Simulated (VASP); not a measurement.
# HfB2 (P6/mmm) in VASP: notebook

The runs below take HfB2 through single point, relaxation of cell and atoms, with LDA.

Program: VASP 6.6.1. These are calculated values, not measurements. Logs are shortened: lines on timing, memory, paths and dates and some standing lists are left out, and cuts for length are marked.

**1. The cell of the first run**

Symmetry: P6/mmm, No. 191, hexagonal system. The conventional cell has a = 3.015 Å, b = 3.015 Å, c = 3.308 Å, α = 90.00°, β = 90.00°, γ = 120.00°. Hf (site symmetry 6/mmm) has 12 B at 2.40 Å and 8 Hf at 3.01 to 3.31 Å within 3.4 Å. Within 2.3 Å of B (site symmetry -6m2) lie 3 B at 1.74 Å.

**2. Single point, LDA**

The input, INCAR:

```
SYSTEM = HfB2
ALGO     = Normal         ! electronic algorithm
EDIFF    = 1E-6           ! SCF threshold, eV
ENCUT    = 500            ! plane-wave cutoff, eV
GGA_COMPAT= .False.      
ISIF     = 2              ! what is computed and relaxed
ISMEAR   = 1              ! smearing method
LASPH    = .True.         ! aspherical terms in the spheres
LCHARG   = .False.        ! write CHGCAR
LREAL    = .False.        ! projectors in reciprocal space
LWAVE    = .False.        ! write WAVECAR
NBANDS   = 15             ! bands
NELM     = 120            ! most SCF steps
PREC     = Accurate       ! precision mode
SIGMA    = 0.1            ! smearing width, eV
```

The input, KPOINTS:

```
k-points
0
Gamma
  12 12 9
  0 0 0
```

The input, POSCAR:

```
HfB2
1.0
    3.0146784943      0.0000000000      0.0000000000
   -1.5073392471      2.6107881603      0.0000000000
    0.0000000000      0.0000000000      3.3082667231
Hf B
1 2
Direct
    0.0000000000      0.0000000000      0.0000000000
    0.3333333333      0.6666666667      0.5000000000
    0.6666666667      0.3333333333      0.5000000000
```

Potentials or basis: VASP PAW LDA potentials, release 64 (Hf_pv, B).

The run is started by

```sh
> cat potpaw_LDA.64/Hf_pv/POTCAR potpaw_LDA.64/B/POTCAR > POTCAR
> mpirun -np 1 vasp_std > vasp.out
```

OUTCAR:

```text
SYSTEM = HfB2
   EDIFF = 1E-6
   ENCUT = 500
   ISIF = 2
   ISMEAR = 1
   LASPH = .True.
   LREAL = .False.
   NELM = 120
   PREC = Accurate

 ion  position               nearest neighbor table
   1  0.000  0.000  0.000-   2 2.40   3 2.40   2 2.40   3 2.40   2 2.40   2 2.40   3 2.40   3 2.40
                             3 2.40   3 2.40   2 2.40   2 2.40
   2  0.333  0.667  0.500-   3 1.74   3 1.74   3 1.74   1 2.40   1 2.40   1 2.40   1 2.40   1 2.40
                             1 2.40
   3  0.667  0.333  0.500-   2 1.74   2 1.74   2 1.74   1 2.40   1 2.40   1 2.40   1 2.40   1 2.40
                             1 2.40

  LATTYP: Found a hexagonal cell.
 ALAT       =     3.0146784943
 C/A-ratio  =     1.0973862484

  Lattice vectors:

 A1 = (   3.0146784943,   0.0000000000,   0.0000000000)
 A2 = (  -1.5073392471,   2.6107881603,   0.0000000000)
 A3 = (   0.0000000000,   0.0000000000,   3.3082667231)

Analysis of symmetry for initial positions (statically):
=====================================================================
 Subroutine PRICEL returns:
 Original cell was already a primitive cell.

 Routine SETGRP: Setting up the symmetry group for a
 hexagonal supercell.

 Subroutine GETGRP returns: Found 24 space group operations
 (whereof 24 operations were pure point group operations)
 out of a pool of 24 trial point group operations.

The static configuration has the point symmetry D_6h.

Analysis of symmetry for dynamics (positions and initial velocities):
=====================================================================
 Subroutine PRICEL returns:
 Original cell was already a primitive cell.

 Routine SETGRP: Setting up the symmetry group for a
 hexagonal supercell.

 Subroutine GETGRP returns: Found 24 space group operations
 (whereof 24 operations were pure point group operations)
 out of a pool of 24 trial point group operations.

The dynamic configuration has the point symmetry D_6h.

 Subroutine INISYM returns: Found 24 space group operations
 (whereof 24 operations are pure point group operations),
 and found     1 'primitive' translations

----------------------------------------------------------------------------------------

                                     Primitive cell

  volume of cell :      26.0383

  direct lattice vectors                    reciprocal lattice vectors
     3.014678494  0.000000000  0.000000000     0.331710331  0.191513049  0.000000000
    -1.507339247  2.610788160  0.000000000     0.000000000  0.383026097  0.000000000
     0.000000000  0.000000000  3.308266723     0.000000000  0.000000000  0.302273089

  length of vectors
     3.014678494  3.014678494  3.308266723     0.383026097  0.383026097  0.302273089

  position of ions in fractional coordinates (direct lattice)
     0.000000000  0.000000000  0.000000000
     0.333333333  0.666666667  0.500000000
     0.666666667  0.333333333  0.500000000

  ion indices of the primitive-cell ions
   primitive index   ion index
                 1           1
                 2           2
                 3           3

----------------------------------------------------------------------------------------

 KPOINTS: k-points

Automatic generation of k-mesh.
 Grid dimensions read from file:
 generate k-points for:   12   12    9

 Generating k-lattice:

  Cartesian coordinates                     Fractional coordinates (reciprocal lattice)
     0.027642528  0.015959421  0.000000000     0.083333333  0.000000000  0.000000000
     0.000000000  0.031918841  0.000000000     0.000000000  0.083333333  0.000000000
     0.000000000  0.000000000  0.033585899     0.000000000  0.000000000  0.111111111

  Length of vectors
     0.031918841  0.031918841  0.033585899

  Shift w.r.t. Gamma in fractional coordinates (k-lattice)
     0.000000000  0.000000000  0.000000000

 Subroutine IBZKPT returns following result:
 ===========================================

 Found     95 irreducible k-points:

 Following reciprocal coordinates:
            Coordinates               Weight
  0.000000  0.000000  0.000000      1.000000
  0.083333  0.000000  0.000000      6.000000
  0.166667  0.000000  0.000000      6.000000
  0.250000  0.000000  0.000000      6.000000
  0.333333  0.000000  0.000000      6.000000
  0.416667 -0.000000  0.000000      6.000000
[... 16 lines left out ...]
  0.250000  0.000000  0.111111     12.000000
  0.333333  0.000000  0.111111     12.000000
 [... further k-points ...]
   k-points           NKPTS =     95   k-points in BZ     NKDIM =     95   number of bands    NBANDS=     15
   number of dos      NEDOS =    301   number of ions     NIONS =      3
   total plane-waves  NPLWV =  13824
   dimension x,y,z NGX =    24 NGY =   24 NGZ =   24
   dimension x,y,z NGXF=    48 NGYF=   48 NGZF=   48
   ions per type =               1   2
   NGX,Y,Z   is equivalent  to a cutoff of  13.23, 13.23, 12.06 a.u.
   NGXF,Y,Z  is equivalent  to a cutoff of  26.47, 26.47, 24.12 a.u.
 SYSTEM =  HfB2
   PREC   = accura    normal or accurate (medium, high low for compatibility)
   ISTART =      0    job   : 0-new  1-cont  2-samecut
   ICHARG =      2    charge: 1-file 2-atom 10-const
   ISPIN  =      1    spin polarized calculation?
   LNONCOLLINEAR =      F non collinear calculations
   LSORBIT =      F    spin-orbit coupling
   LASPH  =      T    aspherical Exc in radial PAW
   ENCUT  =  500.0 eV  36.75 Ry    6.06 a.u.   5.50  5.50  6.03*2*pi/ulx,y,z
   NELM   =    120;   NELMIN=  2; NELMDL= -5     # of ELM steps
   EDIFF  = 0.1E-05   stopping-criterion for ELM
   LREAL  =      F    real-space projection
   EDIFFG = 0.1E-04   stopping-criterion for IOM
   NSW    =      0    number of steps for IOM
   IBRION =     -1    ionic relax: 0-MD 1-quasi-New 2-CG
   NFREE  =      0    steps in history (QN), initial steepest desc. (CG)
   ISIF   =      2    stress and relaxation
   ISYM   =      2    0-nonsym 1-usesym 2-fastsym
   POTIM  = 0.5000    time-step for ionic-motion
   TEBEG  =    0.0;   TEEND  =   0.0 temperature during run
   PSTRESS=    0.0 pullay stress
   NELECT =      16.0000    total number of electrons
   NUPDOWN=      -1.0000    fix difference up-down
   EMIN   =  10.00;   EMAX   =-10.00  energy-range for DOS
   EFERMI =   0.00;   METHOD = LEGACY
   ISMEAR =     1;   SIGMA  =   0.10  broadening in eV -4-tet -1-fermi 0-gaus
   EFERMI_NEDOS =   21; number of points for ismear=-14 and -15
   IALGO  =     38    algorithm
   IMIX   =      4    mixing-type and parameters
     AMIX     =   0.40;   BMIX     =  1.00
     AMIX_MAG =   1.60;   BMIX_MAG =  1.00
  volume/ion in A,a.u.               =       8.68        58.57
  Fermi-wavevector in a.u.,A,eV,Ry     =   1.391801  2.630122 26.355977  1.937110
  Thomas-Fermi vector in A             =   2.515605
   LORBIT       =      0    0 simple, 1 ext, 2 COOP (PROOUT), +10 PAW based schemes
   GGA     = CA    functional components
   LHFCALC =     F    Hartree Fock is set to
   AEXX    =    0.0000 exact exchange contribution
   IVDW    =     0    specifies the selected vdW correction
   LEPSILON=     F    determine dielectric tensor
   LRPA    =     F    only Hartree local field effects (RPA)
 non-spin polarized calculation
 Methfessel and Paxton  Order N= 1 SIGMA  =   0.10
  energy-cutoff  :      500.00
  volume of cell :       26.04
 maximum number of plane-waves:       678
 NGX is ok and might be reduce to    24

 number of electron      16.0000001 magnetization

 Free energy of the ion-electron system (eV)
  ---------------------------------------------------
  ext. energy  EPLUGINS =         0.00000000
  ---------------------------------------------------
  free energy    TOTEN  =       -28.72107608 eV

  energy without entropy =      -28.72122978  energy(sigma->0) =      -28.72112732

 E-fermi :   8.9014     XC(G=0): -13.3473

 val. band max:        8.8624752982   @ k =   0.1667   0.1667   0.1111
 cond. band min:       8.9470648745   @ k =   0.1667   0.1667   0.2222
 fundamental gap:      0.0845895763
 Fermi energy:         8.9014033574

 k-point     1 :       0.0000    0.0000    0.0000
  band No.  band energies     occupation
      1     -21.3210      2.00000
      2     -20.6252      2.00000
      3     -20.6252      2.00000
      4      -5.5128      2.00000
      5       5.4435      2.00000
      6       5.5138      2.00000
      7       5.5138      2.00000
      8       6.2643      2.00000
      9      13.3972      0.00000
     10      13.3972      0.00000
     11      14.2049      0.00000
     12      14.2049      0.00000
     13      14.3379      0.00000
     14      14.3379      0.00000
     15      14.7752      0.00000

 k-point     2 :       0.0833    0.0000    0.0000
  band No.  band energies     occupation
      1     -21.3065      2.00000
      2     -20.7129      2.00000
      3     -20.6440      2.00000
      4      -5.3396      2.00000
      5       5.1110      2.00000
      6       5.5330      2.00000
      7       5.6124      2.00000
      8       6.0681      2.00000
      9      12.8571      0.00000
     10      13.2713      0.00000
     11      13.3191      0.00000
     12      13.6419      0.00000
     13      15.0645      0.00000
     14      15.6908      0.00000
     15      15.7484      0.00000
[... 365 lines left out ...]
      3     -20.7585      2.00000
      4      -3.9111      2.00000
      5       2.8502      2.00000
      6       4.7755      2.00000
      7       5.3879      2.00000
      8       6.4826      2.00000
      9      10.9768      0.00000
     10      11.8227      0.00000
     11      13.5130      0.00000
     12      14.2484      0.00000
     13      16.2567      0.00000
     14      17.5368      0.00000
     15      19.2950      0.00000

 k-point    24 :       0.3333    0.0000    0.1111
  band No.  band energies     occupation
      1     -21.5284      2.00000
      2     -21.2106      2.00000
      3     -20.8258      2.00000
      4      -3.0350      2.00000
      5       1.5771      2.00000
      6       4.7183      2.00000
      7       5.1611      2.00000
      8       6.0268      2.00000
      9      11.3147      0.00000
     10      12.2199      0.00000
     11      13.0176      0.00000
     12      14.4580      0.00000
     13      16.9549      0.00000
     14      18.4343      0.00000
     15      21.4212      0.00000

 [... further k-points ...]

------------------------ aborting loop because EDIFF is reached ----------------------------------------

  FORCE on cell =-STRESS in cart. coord.  units (eV):
  Direction    XX          YY          ZZ          XY          YZ          ZX
  --------------------------------------------------------------------------------------
  -------------------------------------------------------------------------------------
  Total        5.0385829      5.0385829      5.2306349      0.0000000     -0.0000000      0.0000000
  in kB      310.0315128    310.0315128    321.8487593      0.0000000     -0.0000000      0.0000000
  external PRESSURE =     313.9705950 kB  Pullay stress =       0.0000000 kB

 VOLUME and BASIS-vectors are now :
 -----------------------------------------------------------------------------
  energy-cutoff  :      500.00
  volume of cell :       26.04
      direct lattice vectors                 reciprocal lattice vectors
     3.014678494  0.000000000  0.000000000     0.331710331  0.191513049  0.000000000
    -1.507339247  2.610788160  0.000000000     0.000000000  0.383026097  0.000000000
     0.000000000  0.000000000  3.308266723     0.000000000  0.000000000  0.302273089

 POSITION                                       TOTAL-FORCE (eV/Angst)
 -----------------------------------------------------------------------------------
      0.00000      0.00000      0.00000        -0.000000      0.000000      0.000000
     -0.00000      1.74053      1.65413         0.000000      0.000000      0.000000
      1.50734      0.87026      1.65413        -0.000000      0.000000      0.000000
 -----------------------------------------------------------------------------------
    total drift:                               -0.000000      0.000000      0.000000

  FREE ENERGIE OF THE ION-ELECTRON SYSTEM (eV)
  ---------------------------------------------------
  free  energy   TOTEN  =       -28.7210760822 eV

  energy  without entropy=      -28.7212297818  energy(sigma->0) =      -28.72112732
```

Wall time 30 s (1 thread of Intel Xeon (Emerald Rapids), shared host); peak memory 0.15 GiB.

Results:

```
Free energy            : -28.7211 eV
Pressure               : 31.4 GPa
Band gap on the k mesh : zero (bands 8 and 9 overlap by 1.36 eV)
```

Caveat: the cell stands under pressure; spin-orbit coupling is left out, which moves the levels of the heavy elements.

[end of part 1 of 3]

The gap in the log of VASP goes by the Fermi energy; the results here count the filled bands.